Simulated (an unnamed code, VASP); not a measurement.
**Sn: VASP beside the unnamed code**

INCAR

```
  PREC = Accurate
  ENCUT = 500
  EDIFF = 1E-6
  ISMEAR = -1
  SIGMA = 0.05
  LREAL = False
  LASPH = True
  NELM = 120
  ALGO = Normal
  ISIF = 2
  LWAVE = False
  LCHARG = False
  GGA = PE
  NBANDS = 13
  GGA_COMPAT = False
```

File KPOINTS:

```
regular mesh
0
Gamma
  11 11 11
```

Contents of POSCAR:

```
Sn
1.0
   -1.6657680000      1.7656330000      2.2958090000
    1.7444190000     -1.7990580000      2.3792620000
    1.6823800000      1.8152120000     -2.3211890000
Sn
1
Direct
   -0.0049540000     -0.0116520000     -0.0033020000
```

input.yaml

```yaml
crystal:
  lattice:
    - [-1.665768, 1.765633, 2.295809]
    - [1.744419, -1.799058, 2.379262]
    - [1.68238, 1.815212, -2.321189]
  atoms:
    - { symbol: Sn, position: [-0.004954, -0.011652, -0.003302] }
hamiltonian:
  xc: pbe
  pseudopotentials: { kind: paw, paw: { folder: soft_1 } }
kpoints:
  mp_grid: { grid: [11, 11, 11] }
scf:
  occupations: { method: fermi_dirac, width: 0.05 }
output:
  forces: true
  stress: true
  eigenvalues: true
  write_density: true
  write_potential: true
  elf: true
  volumetric_format: npy
```

Change from the starting cell: cell strained at random at fixed volume.

Alike in both runs: task single point; functional PBE; k mesh 11 × 11 × 11; occupations fermi-dirac, width 0.05 eV; no spin polarisation.

```csv
,VASP,unnamed code
version,VASP 6.6.1,unnamed code
potentials or method,"VASP PAW PBE potentials, release 64 (Sn_d)",unnamed-code PAW soft_1
plane-wave cutoff (eV),500,420
valence electrons in the cell,14,14
```

VASP gave:

| Quantity | Value |
| --- | --- |
| gap on the k mesh at the Fermi level (eV) | none |
| pressure (GPa) | -1.0 |
| traceless stress, the component that is largest in VASP (GPa) | -0.98 |

Task: What did the unnamed code give for the same quantities?

Result: gap on the k mesh at the Fermi level (eV): none; pressure (GPa): -1.0; traceless stress, the component that is largest in VASP (GPa): -0.99.

A gap of «none» marks a metal or a gap that the smearing closes.

How long it took:

|  | VASP | unnamed code |
| --- | --- | --- |
| wall time | not given | 11 s |
| run on | 1 core | 1 thread |
| processor | Intel Xeon 8259CL | Intel Xeon at 2.3 GHz |
| launch command | `mpirun -np 1 vasp_std > vasp.out` | `dft run input.yaml --threads 1 --pin off --max-ram 3584MiB --backend cpu --events-out ev --progress --plain --runs-dir out` |

Each run was timed once on a host shared with other jobs, which can slow it. A time includes anything else that the run computed. The unnamed code was a development build. These times show the scale of the cost.
